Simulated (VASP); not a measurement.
Hf, 1 atom in the cell. The typed cell holds 1 atom: a = 3.038 Å, b = 3.052 Å, c = 3.049 Å, α = 60.04°, β = 60.22°, γ = 60.29°. This isn't the form of Hf at room conditions, which is hcp.

```yaml
Program: VASP 6.6.1
Task: single point
Functional: r2SCAN
Potentials_or_basis: VASP PAW PBE potentials, release 64 (Hf_pv)
Cutoff: 550 eV
k_mesh: 7 × 7 × 7
Occupations: fermi-dirac, width 0.1 eV
Spin: no spin polarisation
Dipole_correction: no
Further_INCAR_settings: ALGO = Normal; EDIFF = 1e-06; NBANDS = 11
```

Potentials or basis: VASP PAW PBE potentials, release 64 (Hf_pv).

Command:

```sh
$ cat potpaw_PBE.64/Hf_pv/POTCAR > POTCAR
$ cp INCAR.step1 INCAR
$ mpirun -np 1 vasp_std > vasp.out
$ cp INCAR.step2 INCAR
$ mpirun -np 1 vasp_std > vasp.out
```

Hardware: 1 thread of AMD EPYC 7R13 Processor (Zen 3) (shared host).

Problem. How long does it take, and how much memory?

Solution. Wall time 110 s on 1 thread of AMD EPYC 7R13 Processor (Zen 3), with other jobs on the host, peak memory 0.15 GiB. Counts: k points 172.
